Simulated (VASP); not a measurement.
# MgSe (P6_3mc) in VASP: G0W0 quasiparticle levels with PBE

Aim: the G0W0 quasiparticle levels of MgSe with PBE.

Everything below comes from runs of VASP 6.6.1. Logs are shortened: lines on timing, memory, paths and dates and some standing lists are left out, and cuts for length are marked.

## Step 1: The cell of the first run

Symmetry: P6_3mc, No. 186, hexagonal system. The conventional cell has a = 4.223 Å, b = 4.223 Å, c = 6.812 Å, α = 90.00°, β = 90.00°, γ = 120.00°. Mg (site symmetry 3m) has 4 Se at 2.57 to 2.58 Å within 3.4 Å. Within 3.4 Å of Se (site symmetry 3m) lie 4 Mg at 2.57 to 2.58 Å.

## Step 2: G0W0 quasiparticle levels, PBE

POSCAR reads:

```
MgSe
1.0
    4.2228066807      0.0000000000      0.0000000000
   -2.1114033403      3.6570578608      0.0000000000
    0.0000000000      0.0000000000      6.8121621400
Mg Se
2 2
Direct
    0.3333333333      0.6666666667     -0.0019100014
    0.6666666667      0.3333333333      0.4980899986
    0.3333333333      0.6666666667      0.3769100014
    0.6666666667      0.3333333333      0.8769100014
```

INCAR.step1 reads:

```
PREC     = Accurate       # precision mode
ENCUT    = 500            # plane-wave cutoff, eV
EDIFF    = 1E-8           # SCF threshold, eV
ISMEAR   = 0              # smearing method
SIGMA    = 0.01           # smearing width, eV
LREAL    = False          # projectors in reciprocal space
LASPH    = True           # aspherical terms in the spheres
NELM     = 80             # most SCF steps
ALGO     = Normal         # electronic algorithm
LWAVE    = True           # write WAVECAR
LCHARG   = False          # write CHGCAR
GGA      = PE             # functional
```

INCAR.step2 reads:

```
PREC     = Accurate       # precision mode
ENCUT    = 500            # plane-wave cutoff, eV
EDIFF    = 1E-8           # SCF threshold, eV
ISMEAR   = 0              # smearing method
SIGMA    = 0.01           # smearing width, eV
LREAL    = False          # projectors in reciprocal space
LASPH    = True           # aspherical terms in the spheres
NELM     = 1              # most SCF steps
ALGO     = Exact          # electronic algorithm
LWAVE    = True           # write WAVECAR
LCHARG   = False          # write CHGCAR
GGA      = PE             # functional
NBANDS   = 147            # bands
LOPTICS  = True           # frequency-dependent dielectric function
ISTART   = 1
```

INCAR.step3 reads:

```
PREC     = Accurate       # precision mode
ENCUT    = 500            # plane-wave cutoff, eV
EDIFF    = 1E-8           # SCF threshold, eV
ISMEAR   = 0              # smearing method
SIGMA    = 0.01           # smearing width, eV
LREAL    = False          # projectors in reciprocal space
LASPH    = True           # aspherical terms in the spheres
ALGO     = EVGW0          # electronic algorithm
LWAVE    = False          # write WAVECAR
LCHARG   = False          # write CHGCAR
GGA      = PE             # functional
NELMGW   = 1            
NBANDS   = 147            # bands
ENCUTGW  = 150.0          # cutoff of the response function
NOMEGA   = 48             # frequency points
PRECFOCK = Fast         
ISTART   = 1            
NBANDSGW = 16
```

KPOINTS reads:

```
regular mesh
0
Gamma
  6 6 4
```

Potentials or basis: VASP PAW PBE potentials, release 64 (Mg_GW, Se_GW).

Launch:

```sh
$ cat potpaw_PBE.64/Mg_GW/POTCAR potpaw_PBE.64/Se_GW/POTCAR > POTCAR
$ cp INCAR.step1 INCAR
$ mpirun -np 1 vasp_std > vasp.out
$ cp INCAR.step2 INCAR
$ mpirun -np 1 vasp_std > vasp.out
$ cp INCAR.step3 INCAR
$ mpirun -np 1 vasp_std > vasp.out
```

OUTCAR:

```text
PREC = Accurate
   ENCUT = 500
   EDIFF = 1E-8
   ISMEAR = 0
   LREAL = False
   LASPH = True
   GGA = PE
   NELMGW = 1
   ENCUTGW = 150.0
   PRECFOCK = Fast
   ISTART = 1

 ion  position               nearest neighbor table
   1  0.333  0.667  0.998-   4 2.57   4 2.57   4 2.57   3 2.58
   2  0.667  0.333  0.498-   3 2.57   3 2.57   3 2.57   4 2.58
   3  0.333  0.667  0.377-   2 2.57   2 2.57   2 2.57   1 2.58
   4  0.667  0.333  0.877-   1 2.57   1 2.57   1 2.57   2 2.58

  LATTYP: Found a hexagonal cell.
 ALAT       =     4.2228066807
 C/A-ratio  =     1.6131835187

  Lattice vectors:

 A1 = (   4.2228066807,   0.0000000000,   0.0000000000)
 A2 = (  -2.1114033403,   3.6570578608,   0.0000000000)
 A3 = (   0.0000000000,   0.0000000000,   6.8121621400)

Analysis of symmetry for initial positions (statically):
=====================================================================
 Subroutine PRICEL returns:
 Original cell was already a primitive cell.

 Routine SETGRP: Setting up the symmetry group for a
 hexagonal supercell.

 Subroutine GETGRP returns: Found 12 space group operations
 (whereof  6 operations were pure point group operations)
 out of a pool of 24 trial point group operations.

The static configuration has the point symmetry C_3v.
 The point group associated with its full space group is C_6v.

Analysis of symmetry for dynamics (positions and initial velocities):
=====================================================================
 Subroutine PRICEL returns:
 Original cell was already a primitive cell.

 Routine SETGRP: Setting up the symmetry group for a
 hexagonal supercell.

 Subroutine GETGRP returns: Found 12 space group operations
 (whereof  6 operations were pure point group operations)
 out of a pool of 24 trial point group operations.

The dynamic configuration has the point symmetry C_3v.
 The point group associated with its full space group is C_6v.

 Subroutine INISYM returns: Found 12 space group operations
 (whereof  6 operations are pure point group operations),
 and found     1 'primitive' translations

[... 58 lines left out ...]
  0.500000  0.000000  0.000000      3.000000
  0.166667  0.166667  0.000000      6.000000
  0.333333  0.166667  0.000000     12.000000
[... 13 lines left out ...]
  0.333333  0.166667  0.500000     12.000000
  0.333333  0.333333  0.500000      2.000000
   k-points           NKPTS =     21   k-points in BZ     NKDIM =    144   number of bands    NBANDS=    147
   number of dos      NEDOS =    301   number of ions     NIONS =      4
   total plane-waves  NPLWV =  51200
   dimension x,y,z NGX =    32 NGY =   32 NGZ =   50
   dimension x,y,z NGXF=    64 NGYF=   64 NGZF=  100
   ions per type =               2   2
   NGX,Y,Z   is equivalent  to a cutoff of  12.60, 12.60, 12.20 a.u.
   NGXF,Y,Z  is equivalent  to a cutoff of  25.20, 25.20, 24.40 a.u.
 SYSTEM =  unknown system
   PREC   = accura    normal or accurate (medium, high low for compatibility)
   ISTART =      1    job   : 0-new  1-cont  2-samecut
   ICHARG =      0    charge: 1-file 2-atom 10-const
   ISPIN  =      1    spin polarized calculation?
   LNONCOLLINEAR =      F non collinear calculations
   LSORBIT =      F    spin-orbit coupling
   LASPH  =      T    aspherical Exc in radial PAW
   ENCUT  =  500.0 eV  36.75 Ry    6.06 a.u.   7.70  7.70 12.42*2*pi/ulx,y,z
   NELM   =     60;   NELMIN=  2; NELMDL=  0     # of ELM steps
   EDIFF  = 0.1E-07   stopping-criterion for ELM
   LREAL  =      F    real-space projection
   EDIFFG = 0.1E-06   stopping-criterion for IOM
   NSW    =      0    number of steps for IOM
   IBRION =     -1    ionic relax: 0-MD 1-quasi-New 2-CG
   NFREE  =      0    steps in history (QN), initial steepest desc. (CG)
   ISIF   =      0    stress and relaxation
   ISYM   =      3    0-nonsym 1-usesym 2-fastsym
   POTIM  = 0.5000    time-step for ionic-motion
   TEBEG  =    0.0;   TEEND  =   0.0 temperature during run
   PSTRESS=    0.0 pullay stress
   NELECT =      16.0000    total number of electrons
   NUPDOWN=      -1.0000    fix difference up-down
   EMIN   =  10.00;   EMAX   =-10.00  energy-range for DOS
   EFERMI =   0.00;   METHOD = LEGACY
   ISMEAR =     0;   SIGMA  =   0.01  broadening in eV -4-tet -1-fermi 0-gaus
   EFERMI_NEDOS =   21; number of points for ismear=-14 and -15
   IALGO  =     38    algorithm
   IMIX   =      4    mixing-type and parameters
     AMIX     =   0.40;   BMIX     =  1.00
     AMIX_MAG =   1.60;   BMIX_MAG =  1.00
  volume/ion in A,a.u.               =      26.30       177.48
  Fermi-wavevector in a.u.,A,eV,Ry     =   0.873861  1.651357 10.389849  0.763632
  Thomas-Fermi vector in A             =   1.993311
   LORBIT       =      0    0 simple, 1 ext, 2 COOP (PROOUT), +10 PAW based schemes
   GGA     = PE    functional components
   LHFCALC =     T    Hartree Fock is set to
   PRECFOCK=fast      Normal, Fast or Accurate (Low or Medium for compatibility)
   ENCUT4O =  -1.0   cutoff for four orbital integrals eV
   NKREDX  =     1    reduce k-point grid by
   NKREDY  =     1    reduce k-point grid by
   NKREDZ  =     1    reduce k-point grid by
   AEXX    =    1.0000 exact exchange contribution
   HFSCREEN=    0.0000 screening length (either q_TF or 0.3 A-1)
   HFSCREENC=   0.0000 screening length for correlation (either q_TF or 0.3 A-1)
   ENCUTFOCK=  -1.0 apply spherical cutoff to Coloumb kernel
   IVDW    =     0    specifies the selected vdW correction
   LEPSILON=     F    determine dielectric tensor
   LRPA    =     F    only Hartree local field effects (RPA)
   LRPAFORCE           =     F    calculate RPA forces
   ENCUTGW             = 150.0    cutoff for response function in eV
   ENCUTGWSOFT         = 120.0    soft cutoff for Coulomb kernel in GW response function in eV
   ENCUTLF             =  -1.0    cutoff for local field effects
   NELMGW              =     1    number of iterations in solving QP/BSE equation
   NELMHF              =     1    number of iterations in the inner HF iteration
   NKREDLFX            =     1    NKREDLFY  =   1   NKREDLFZ  =   1
 non-spin polarized calculation
 Gauss-broadening in eV      SIGMA  =   0.01
  energy-cutoff  :      500.00
  volume of cell :      105.20
 maximum number of plane-waves:      2707
 NGX is ok and might be reduce to    32
  NGX = 18; NGY = 18; NGZ = 30
   NGX = 15   NGY = 15   NGZ = 25
 maximum number of plane-waves:       458
 NGX is ok and might be reduce to    18

 QP shifts <psi_nk| G(iteration)W_0 |psi_nk>: iteration 1
 for sc-GW calculations column KS-energies equals QP-energies in previous step
 and V_xc(KS)=  KS-energies - (<T + V_ion + V_H > + <T+V_H+V_ion>^1  + <V_x>^1)

 k-point   1 :       0.0000    0.0000    0.0000
  band No.  KS-energies  QP-energies   sigma(KS)   V_xc(KS)     V^pw_x(r,r')   Z            occupation Imag(sigma)

      1     -10.9432     -11.6609     -13.3104     -12.2588     -19.7084       0.6825       2.0000       1.2725
      2     -10.3623     -10.9737     -13.6614     -12.7688     -19.9155       0.6849       2.0000       1.1606
      3      -2.5214      -3.6535     -11.2301      -9.6615     -13.7908       0.7217       2.0000       0.1265
      4       0.2231      -0.7374     -12.8101     -11.5490     -14.5638       0.7615       2.0000       0.0606
      5       0.2231      -0.7374     -12.8101     -11.5490     -14.5638       0.7615       2.0000       0.0606
      6       0.6637      -0.2416     -13.0264     -11.8475     -14.6521       0.7680       2.0000       0.0553
[... 395 lines left out ...]
      2     -10.2464     -10.8437     -13.7494     -12.8809     -19.9637       0.6877       2.0000       1.1310
      3      -2.1277      -3.2177     -11.4830      -9.9873     -13.9015       0.7287       2.0000       0.1115
      4      -2.1277      -3.2177     -11.4830      -9.9873     -13.9015       0.7287       2.0000       0.1115
      5      -1.2357      -2.3442     -11.6829     -10.1992     -13.7711       0.7472       2.0000       0.0847
      6      -1.2357      -2.3442     -11.6829     -10.1992     -13.7711       0.7472       2.0000       0.0847
[... 8 lines left out ...]
     15       9.4977      10.0138      -7.2003      -7.8713      -3.2314       0.7692       0.0000      -0.1270
     16       9.4977      10.0138      -7.2003      -7.8713      -3.2314       0.7692       0.0000      -0.1270
```

OUTCAR.step1:

```text
PREC = Accurate
   ENCUT = 500
   EDIFF = 1E-8
   ISMEAR = 0
   LREAL = False
[... 540 lines left out ...]
     -0.00000      2.43804      6.79915        -0.000000     -0.000000     -0.003010
      2.11140      1.21902      3.39307         0.000000      0.000000     -0.003010
     -0.00000      2.43804      2.56757        -0.000000     -0.000000      0.003010
      2.11140      1.21902      5.97365         0.000000      0.000000      0.003010
 -----------------------------------------------------------------------------------
    total drift:                               -0.000000     -0.000000     -0.000142

  FREE ENERGIE OF THE ION-ELECTRON SYSTEM (eV)
  ---------------------------------------------------
  free  energy   TOTEN  =       -15.0550325128 eV

  energy  without entropy=      -15.0550325128  energy(sigma->0) =      -15.05503251
```

It took 1.6 h on 1 thread of Intel Xeon 8259CL, shared host; peak memory 3.1 GiB.

Results:

```yaml
Quasiparticle_gap: 4.08 eV
Least_direct_quasiparticle_gap: 4.08 eV
Band_gap_of_the_starting_levels_on_the_mesh: 2.64 eV
Least_direct_gap_of_the_starting_levels_on_the_mesh: 2.64 eV
```

Caveat: bands, screening cutoff and mesh are small and nothing is extrapolated, so the quasiparticle values aren't converged; the structure was generated, so it needn't be the stable form of MgSe.
